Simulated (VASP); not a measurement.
Here is a VASP 6.6.1 calculation.

File INCAR:

```
SYSTEM = Nb2SnSe
ALGO = Normal
EDIFF = 1E-6
ENCUT = 500
GGA = PE
GGA_COMPAT = .False.
ISIF = 2
ISMEAR = 0
LASPH = .True.
LCHARG = .False.
LREAL = .False.
LWAVE = .False.
NBANDS = 31
NELM = 120
PREC = Accurate
SIGMA = 0.15
```

Contents of KPOINTS:

```
k-points
0
Gamma
  4 4 3
  0 0 0
```

The input POSCAR:

```
Nb2SnSe
1.0
    2.2836653492     -2.2880602997      0.1345290994
    2.2836653492      2.2880602997      0.1345290994
   -0.4157700148      0.0000000000      7.0762808186
Nb Sn Se
2 1 1
Direct
    0.5004221040      0.5004221040      0.2233205612
    0.4995778960      0.4995778960      0.7766794388
    0.0000000000      0.0000000000      0.5000000000
    0.0000000000      0.0000000000      0.0000000000
```

Potentials or basis: VASP PAW PBE potentials, release 64 (Nb_sv, Sn_d, Se).

Run with:

```bash
$ cat potpaw_PBE.64/Nb_sv/POTCAR potpaw_PBE.64/Sn_d/POTCAR potpaw_PBE.64/Se/POTCAR > POTCAR
$ mpirun -np 1 vasp_std > vasp.out
```

Question: Estimate the band gap on the k mesh.

Answer: Zero (bands 23 and 24 overlap by 1.48 eV).

Question: Predict the largest force.

Answer: 0.021 eV/Å.

Question: What does it give for the pressure?

Answer: -0.1 GPa.

Stress tensor (GPa, compression positive):
```
-0.10  0.00 -0.05
 0.00 -0.12  0.00
-0.05  0.00 -0.02
```

Caveat: the k points lie up to 0.49 Å⁻¹ apart, too coarse for converged energies and pressures of a metal; spin-orbit coupling is left out, which moves the levels of the heavy elements.

The PBE single point behind this (4 atoms in its input) took 47 s of wall time on one MPI rank of Intel Xeon 8481C. The host was shared with other jobs, which can slow a run.
